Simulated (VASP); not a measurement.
# Si4N in VASP: notebook

Si4N is run at these levels: PBE+D3(BJ); tasks: single point.

Program: VASP 6.6.1. These are calculated values, not measurements. Logs are shortened: lines on timing, memory, paths and dates and some standing lists are left out, and cuts for length are marked.

## 1. The cell of the first run

The cell holds a slab with vacuum, 10 atoms: a = 3.816 Å, b = 3.816 Å, c = 28.987 Å, α = 90.00°, β = 90.00°, γ = 120.00°.

## 2. Single point, PBE+D3(BJ)

INCAR

```
SYSTEM = Si4N
  ALGO = Normal
  DIPOL = 0.5 0.5 0.379
  EDIFF = 1E-6
  ENCUT = 1000
  GGA = PE
  GGA_COMPAT = .FALSE.
  IDIPOL = 3
  ISIF = 2
  ISMEAR = 0
  IVDW = 12
  LASPH = .TRUE.
  LCHARG = .TRUE.
  LDIPOL = .TRUE.
  LELF = .TRUE.
  LREAL = .FALSE.
  LVACPOTAV = .TRUE.
  LVHAR = .TRUE.
  LWAVE = .FALSE.
  NBANDS = 32
  NELM = 120
  NELMDL = -8
  PREC = Accurate
  SIGMA = 0.05
```

KPOINTS

```
k-points
0
G
  9 9 1
  0 0 0
```

POSCAR

```
Si4N
1.0
    3.8155170209      0.0000000000      0.0000000000
   -1.9077585104      3.3043346686      0.0000000000
    0.0000000000      0.0000000000     28.9874813843
Si N
8 2
Direct
    0.6666666667      0.3333333333      0.1379906018
    0.3333333333      0.6666666667      0.1654736894
    0.3333333333      0.6666666667      0.2468813277
    0.6666666667      0.3333333333      0.2743644153
    0.6666666667      0.3333333333      0.3556303104
    0.3333333333      0.6666666667      0.3827070033
    0.3333333333      0.6666666667      0.4657581680
    0.6666666667      0.3333333333      0.4894347735
    0.6666666667      0.3333333333      0.6170760801
    0.6666666667      0.3333333333      0.6550234956
```

Potentials or basis: VASP PAW PBE potentials, release 64 (Si, N_h).

Run with:

```bash
$ cat potpaw_PBE.64/Si/POTCAR potpaw_PBE.64/N_h/POTCAR > POTCAR
$ mpirun -np 1 vasp_std > vasp.out
```

OUTCAR:

```text
SYSTEM = Si4N
   EDIFF = 1E-6
   ENCUT = 1000
   GGA = PE
   ISIF = 2
   ISMEAR = 0
   IVDW = 12
   LASPH = .TRUE.
   LREAL = .FALSE.
   NELM = 120
   NELMDL = -8
   PREC = Accurate
 IVDW          = 12

 ion  position               nearest neighbor table
   1  0.667  0.333  0.138-   2 2.34   2 2.34   2 2.34
   2  0.333  0.667  0.165-   1 2.34   1 2.34   1 2.34   3 2.36
   3  0.333  0.667  0.247-   4 2.34   4 2.34   4 2.34   2 2.36
   4  0.667  0.333  0.274-   3 2.34   3 2.34   3 2.34   5 2.36
   5  0.667  0.333  0.356-   6 2.34   6 2.34   6 2.34   4 2.36
   6  0.333  0.667  0.383-   5 2.34   5 2.34   5 2.34   7 2.41
   7  0.333  0.667  0.466-   8 2.31   8 2.31   8 2.31   6 2.41
   8  0.667  0.333  0.489-   7 2.31   7 2.31   7 2.31
   9  0.667  0.333  0.617-  10 1.10
  10  0.667  0.333  0.655-   9 1.10

  LATTYP: Found a hexagonal cell.
 ALAT       =     3.8155170209
 C/A-ratio  =     7.5972617146

  Lattice vectors:

 A1 = (   3.8155170209,   0.0000000000,   0.0000000000)
 A2 = (  -1.9077585104,   3.3043346686,   0.0000000000)
 A3 = (   0.0000000000,   0.0000000000,  28.9874813843)

Analysis of symmetry for initial positions (statically):
=====================================================================
 Subroutine PRICEL returns:
 Original cell was already a primitive cell.

 Routine SETGRP: Setting up the symmetry group for a
 hexagonal supercell.

 Subroutine GETGRP returns: Found  6 space group operations
 (whereof  6 operations were pure point group operations)
 out of a pool of 24 trial point group operations.

The static configuration has the point symmetry C_3v.

Analysis of symmetry for dynamics (positions and initial velocities):
=====================================================================
 Subroutine PRICEL returns:
 Original cell was already a primitive cell.

 Routine SETGRP: Setting up the symmetry group for a
 hexagonal supercell.

 Subroutine GETGRP returns: Found  6 space group operations
 (whereof  6 operations were pure point group operations)
 out of a pool of 24 trial point group operations.

The dynamic configuration has the point symmetry C_3v.

 Subroutine INISYM returns: Found  6 space group operations
 (whereof  6 operations are pure point group operations),
 and found     1 'primitive' translations

----------------------------------------------------------------------------------------

                                     Primitive cell

  volume of cell :     365.4668

  direct lattice vectors                    reciprocal lattice vectors
     3.815517021  0.000000000  0.000000000     0.262087679  0.151316392  0.000000000
    -1.907758510  3.304334669  0.000000000     0.000000000  0.302632784  0.000000000
     0.000000000  0.000000000 28.987481384     0.000000000  0.000000000  0.034497650

  length of vectors
     3.815517021  3.815517021 28.987481384     0.302632784  0.302632784  0.034497650

  position of ions in fractional coordinates (direct lattice)
     0.666666667  0.333333333  0.137990602
     0.333333333  0.666666667  0.165473689
     0.333333333  0.666666667  0.246881328
     0.666666667  0.333333333  0.274364415
     0.666666667  0.333333333  0.355630310
     0.333333333  0.666666667  0.382707003
     0.333333333  0.666666667  0.465758168
     0.666666667  0.333333333  0.489434774
     0.666666667  0.333333333  0.617076080
     0.666666667  0.333333333  0.655023496

  ion indices of the primitive-cell ions
   primitive index   ion index
                 1           1
                 2           2
                 3           3
                 4           4
                 5           5
                 6           6
                 7           7
                 8           8
                 9           9
                10          10

----------------------------------------------------------------------------------------

 KPOINTS: k-points

Automatic generation of k-mesh.
 Grid dimensions read from file:
 generate k-points for:    9    9    1

 Generating k-lattice:

  Cartesian coordinates                     Fractional coordinates (reciprocal lattice)
     0.029120853  0.016812932  0.000000000     0.111111111 -0.000000000  0.000000000
     0.000000000  0.033625865  0.000000000     0.000000000  0.111111111  0.000000000
     0.000000000  0.000000000  0.034497650     0.000000000  0.000000000  1.000000000

  Length of vectors
     0.033625865  0.033625865  0.034497650

  Shift w.r.t. Gamma in fractional coordinates (k-lattice)
     0.000000000  0.000000000  0.000000000

 Subroutine IBZKPT returns following result:
 ===========================================

 Found     12 irreducible k-points:

 Following reciprocal coordinates:
            Coordinates               Weight
  0.000000  0.000000  0.000000      1.000000
  0.111111  0.000000  0.000000      6.000000
  0.222222 -0.000000  0.000000      6.000000
  0.333333  0.000000  0.000000      6.000000
  0.444444 -0.000000  0.000000      6.000000
  0.111111  0.111111  0.000000      6.000000
  0.222222  0.111111  0.000000     12.000000
  0.333333  0.111111  0.000000     12.000000
  0.444444  0.111111  0.000000      6.000000
  0.222222  0.222222  0.000000      6.000000
  0.333333  0.222222  0.000000     12.000000
  0.333333  0.333333  0.000000      2.000000
   k-points           NKPTS =     12   k-points in BZ     NKDIM =     12   number of bands    NBANDS=     32
   number of dos      NEDOS =    301   number of ions     NIONS =     10
   total plane-waves  NPLWV = 480000
   dimension x,y,z NGX =    40 NGY =   40 NGZ =  300
   dimension x,y,z NGXF=    80 NGYF=   80 NGZF=  600
   ions per type =               8   2
   NGX,Y,Z   is equivalent  to a cutoff of  17.43, 17.43, 17.21 a.u.
   NGXF,Y,Z  is equivalent  to a cutoff of  34.86, 34.86, 34.41 a.u.
 SYSTEM =  Si4N
   PREC   = accura    normal or accurate (medium, high low for compatibility)
   ISTART =      0    job   : 0-new  1-cont  2-samecut
   ICHARG =      2    charge: 1-file 2-atom 10-const
   ISPIN  =      1    spin polarized calculation?
   LNONCOLLINEAR =      F non collinear calculations
   LSORBIT =      F    spin-orbit coupling
   LASPH  =      T    aspherical Exc in radial PAW
   ENCUT  = 1000.0 eV  73.50 Ry    8.57 a.u.   9.84  9.84 74.74*2*pi/ulx,y,z
   NELM   =    120;   NELMIN=  2; NELMDL= -8     # of ELM steps
   EDIFF  = 0.1E-05   stopping-criterion for ELM
   LREAL  =      F    real-space projection
   EDIFFG = 0.1E-04   stopping-criterion for IOM
   NSW    =      0    number of steps for IOM
   IBRION =     -1    ionic relax: 0-MD 1-quasi-New 2-CG
   NFREE  =      0    steps in history (QN), initial steepest desc. (CG)
   ISIF   =      2    stress and relaxation
   ISYM   =      2    0-nonsym 1-usesym 2-fastsym
   POTIM  = 0.5000    time-step for ionic-motion
   TEBEG  =    0.0;   TEEND  =   0.0 temperature during run
   PSTRESS=    0.0 pullay stress
   NELECT =      42.0000    total number of electrons
   NUPDOWN=      -1.0000    fix difference up-down
   EMIN   =  10.00;   EMAX   =-10.00  energy-range for DOS
   EFERMI =   0.00;   METHOD = LEGACY
   ISMEAR =     0;   SIGMA  =   0.05  broadening in eV -4-tet -1-fermi 0-gaus
   EFERMI_NEDOS =   21; number of points for ismear=-14 and -15
   IALGO  =     38    algorithm
   IMIX   =      4    mixing-type and parameters
     AMIX     =   0.40;   BMIX     =  1.00
     AMIX_MAG =   1.60;   BMIX_MAG =  1.00
  volume/ion in A,a.u.               =      36.55       246.63
  Fermi-wavevector in a.u.,A,eV,Ry     =   0.795931  1.504091  8.619369  0.633506
  Thomas-Fermi vector in A             =   1.902355
   LORBIT       =      0    0 simple, 1 ext, 2 COOP (PROOUT), +10 PAW based schemes
   GGA     = PE    functional components
   LHFCALC =     F    Hartree Fock is set to
   AEXX    =    0.0000 exact exchange contribution
   IVDW    =    12    specifies the selected vdW correction
   LEPSILON=     F    determine dielectric tensor
   LRPA    =     F    only Hartree local field effects (RPA)
 non-spin polarized calculation
 Gauss-broadening in eV      SIGMA  =   0.05
  energy-cutoff  :     1000.00
  volume of cell :      365.47
 maximum number of plane-waves:     26306
 NGX is ok and might be reduce to    40

 dipolmoment           0.000000      0.000000      0.018336 electrons x Angstroem

 number of electron      42.0000000 magnetization

 dipolmoment           0.000000      0.000000     -0.022549 electrons x Angstroem

 Free energy of the ion-electron system (eV)
  ---------------------------------------------------
  ext. energy  EPLUGINS =         0.00000000
  ---------------------------------------------------
  free energy    TOTEN  =       -57.49223390 eV

  energy without entropy =      -57.48702872  energy(sigma->0) =      -57.48963131

 E-fermi :   0.4514     XC(G=0):  -5.4576

 val. band max:        0.4081128939   @ k =   0.1111   0.0000   0.0000
 cond. band min:       0.4846143888   @ k =   0.3333   0.2222   0.0000
 fundamental gap:      0.0765014949
 Fermi energy:         0.4513525586

 k-point     1 :       0.0000    0.0000    0.0000
  band No.  band energies     occupation
      1     -23.6995      2.00000
      2     -11.4379      2.00000
      3     -10.9045      2.00000
      4     -10.1793      2.00000
      5      -9.5008      2.00000
      6      -9.0495      2.00000
[... 24 lines left out ...]
     31       3.5287      0.00000
     32       3.8824      0.00000

 k-point     2 :       0.1111    0.0000    0.0000
  band No.  band energies     occupation
      1     -23.6952      2.00000
      2     -11.2930      2.00000
      3     -10.7597      2.00000
      4     -10.0341      2.00000
      5      -9.3536      2.00000
      6      -9.0315      2.00000
[... 24 lines left out ...]
     31       4.0333      0.00000
     32       4.1726      0.00000

 k-point     3 :       0.2222   -0.0000    0.0000
  band No.  band energies     occupation
      1     -23.6842      2.00000
      2     -10.8653      2.00000
      3     -10.3332      2.00000
      4      -9.6066      2.00000
      5      -8.9954      2.00000
      6      -8.9077      2.00000
[... 24 lines left out ...]
     31       4.5146      0.00000
     32       5.1069      0.00000

 k-point     4 :       0.3333    0.0000    0.0000
  band No.  band energies     occupation
      1     -23.6716      2.00000
      2     -10.1879      2.00000
      3      -9.6608      2.00000
      4      -8.9663      2.00000
      5      -8.9054      2.00000
      6      -8.2174      2.00000
[... 24 lines left out ...]
     31       4.4586      0.00000
     32       4.6626      0.00000

 k-point     5 :       0.4444   -0.0000    0.0000
  band No.  band energies     occupation
      1     -23.6633      2.00000
      2      -9.4174      2.00000
      3      -8.9284      2.00000
      4      -8.8898      2.00000
      5      -8.2355      2.00000
      6      -7.4320      2.00000
[... 164 lines left out ...]
     31       3.9318      0.00000
     32       4.8132      0.00000

 k-point    10 :       0.2222    0.2222    0.0000
  band No.  band energies     occupation
      1     -23.6660      2.00000
      2      -9.7904      2.00000
      3      -9.2703      2.00000
      4      -8.9175      2.00000
      5      -8.5461      2.00000
      6      -7.8073      2.00000
[... 24 lines left out ...]
     31       4.7319      0.00000
     32       5.2122      0.00000

 k-point    11 :       0.3333    0.2222    0.0000
  band No.  band energies     occupation
      1     -23.6597      2.00000
      2      -9.0126      2.00000
      3      -8.8912      2.00000
      4      -8.5366      2.00000
      5      -7.9822      2.00000
      6      -7.2554      2.00000
[... 24 lines left out ...]
     31       5.0256      0.00000
     32       5.1601      0.00000

 k-point    12 :       0.3333    0.3333    0.0000
  band No.  band energies     occupation
      1     -23.6575      2.00000
      2      -8.8821      2.00000
      3      -8.3171      2.00000
      4      -8.3039      2.00000
      5      -8.1112      2.00000
      6      -7.1737      2.00000
[... 24 lines left out ...]
     31       6.2056      0.00000
     32       6.4922      0.00000

------------------------ aborting loop because EDIFF is reached ----------------------------------------

 Edisp (eV)   -2.39509

 E8    (eV) :    -0.9955

  FORCE on cell =-STRESS in cart. coord.  units (eV):
  Direction    XX          YY          ZZ          XY          YZ          ZX
  --------------------------------------------------------------------------------------
  -------------------------------------------------------------------------------------
  Total       0.45468     0.45468     0.23384     0.00000     0.00000     0.00000
  in kB       1.99329     1.99329     1.02515     0.00000     0.00000     0.00000
  external pressure =        1.67 kB  Pullay stress =        0.00 kB

 VOLUME and BASIS-vectors are now :
 -----------------------------------------------------------------------------
  energy-cutoff  :     1000.00
  volume of cell :      365.47
      direct lattice vectors                 reciprocal lattice vectors
     3.815517021  0.000000000  0.000000000     0.262087679  0.151316392  0.000000000
    -1.907758510  3.304334669  0.000000000     0.000000000  0.302632784  0.000000000
     0.000000000  0.000000000 28.987481384     0.000000000  0.000000000  0.034497650

 POSITION                                       TOTAL-FORCE (eV/Angst)
 -----------------------------------------------------------------------------------
      1.90776      1.10144      4.00000         0.000000     -0.000000      0.480109
     -0.00000      2.20289      4.79667         0.000000     -0.000000     -0.647645
     -0.00000      2.20289      7.15647         0.000000     -0.000000      0.235063
      1.90776      1.10144      7.95313         0.000000     -0.000000     -0.057669
      1.90776      1.10144     10.30883         0.000000     -0.000000      0.024677
     -0.00000      2.20289     11.09371         0.000000     -0.000000      0.015172
     -0.00000      2.20289     13.50116         0.000000     -0.000000     -0.015344
      1.90776      1.10144     14.18748         0.000000     -0.000000     -0.048265
      1.90776      1.10144     17.88748        -0.000000      0.000000     -0.392944
      1.90776      1.10144     18.98748        -0.000000      0.000000      0.406847
 -----------------------------------------------------------------------------------
    total drift:                               -0.000001      0.000000      0.000307

  FREE ENERGIE OF THE ION-ELECTRON SYSTEM (eV)
  ---------------------------------------------------
  free  energy   TOTEN  =       -59.8873245677 eV

  energy  without entropy=      -59.8821193924  energy(sigma->0) =      -59.88472198

 vacuum level on the upper side and lower side of the slab         4.955         5.279
```

Run time: 7.9 min. Hardware: 1 thread of AMD EPYC 9R45 (Zen 5), shared host; peak memory 0.99 GiB.

Results:

| Property | Result |
| --- | --- |
| Free energy | -59.8873 eV |
| Largest force | 0.648 eV/Å |
| Band gap on the k mesh | zero (bands 21 and 22 overlap by 0.30 eV) |
| Dispersion energy per atom | -0.240 eV |

Forces in eV/Å, atoms in the order of the input:
```
Si   0.000  0.000  0.480
Si   0.000  0.000 -0.648
Si   0.000  0.000  0.235
Si   0.000  0.000 -0.058
Si   0.000  0.000  0.025
Si   0.000  0.000  0.015
Si   0.000  0.000 -0.015
Si   0.000  0.000 -0.048
N    0.000  0.000 -0.393
N    0.000  0.000  0.407
```

Levels at points of the mesh, in eV from the Fermi level:
```tsv
k point	band 17	band 18	band 19	band 20	band 21	band 22	band 23	band 24	band 25	band 26
(0.00, 0.00, 0.00)	-0.33	-0.33	-0.26	0.11	0.11	0.73	1.48	2.01	2.48	2.48
```

## 3. Single point, PBE+D3(BJ)

INCAR

```
SYSTEM = Si4N
  PREC = Accurate
  ENCUT = 1000
  EDIFF = 1E-6
  ISMEAR = 0
  SIGMA = 0.05
  LREAL = .False.
  LASPH = .True.
  NELM = 120
  ALGO = Normal
  ISIF = 2
  LWAVE = .False.
  LCHARG = .False.
  LDIPOL = .True.
  IDIPOL = 3
  DIPOL = 0.5 0.5 0.379
  GGA = PE
  IVDW = 12
  NBANDS = 32
  GGA_COMPAT = .False.
  NELMDL = -8
```

KPOINTS

```
Automatic mesh
0
Gamma
  9 9 1
  0 0 0
```

POSCAR, as its differences from that of step 2:

```diff
@@ -16,3 +16,3 @@
     0.6666666667      0.3333333333      0.4894347735
-    0.6666666667      0.3333333333      0.6170760801
-    0.6666666667      0.3333333333      0.6550234956
+    1.0000000000      1.0000000000      0.6170760801
+    1.0000000000      1.0000000000      0.6550234956
```

Potentials or basis: VASP PAW PBE potentials, release 64 (Si, N_h).

Run with:

```bash
$ cat potpaw_PBE.64/Si/POTCAR potpaw_PBE.64/N_h/POTCAR > POTCAR
$ mpirun -np 1 vasp_std > vasp.out
```

It used 880 s of CPU time on 1 thread of Intel(R) Xeon(R) Platinum 8488C (Sapphire Rapids), with other jobs on the host.

Results (log left out):

| Property | Result |
| --- | --- |
| Free energy | -59.9101 eV |
| Largest force | 0.649 eV/Å |
| Band gap on the k mesh | zero (bands 21 and 22 overlap by 0.31 eV) |
| Dispersion energy per atom | -0.240 eV |

Forces on the atoms (eV/Å):
```
Si   0.000  0.000  0.482
Si   0.000  0.000 -0.649
Si   0.000  0.000  0.234
Si   0.000  0.000 -0.052
Si   0.000  0.000  0.018
Si   0.000  0.000  0.021
Si   0.000  0.000 -0.002
Si   0.000  0.000  0.003
N    0.000  0.000 -0.476
N    0.000  0.000  0.422
```

Levels at points of the mesh, in eV from the Fermi level:
```tsv
k point	band 18	band 19	band 20	band 21	band 22	band 23	band 24	band 25
(0.00, 0.00, 0.00)	-0.32	-0.25	0.12	0.12	0.75	1.48	2.01	2.49
```

The gap in the log of VASP goes by the Fermi energy; the results here count the filled bands.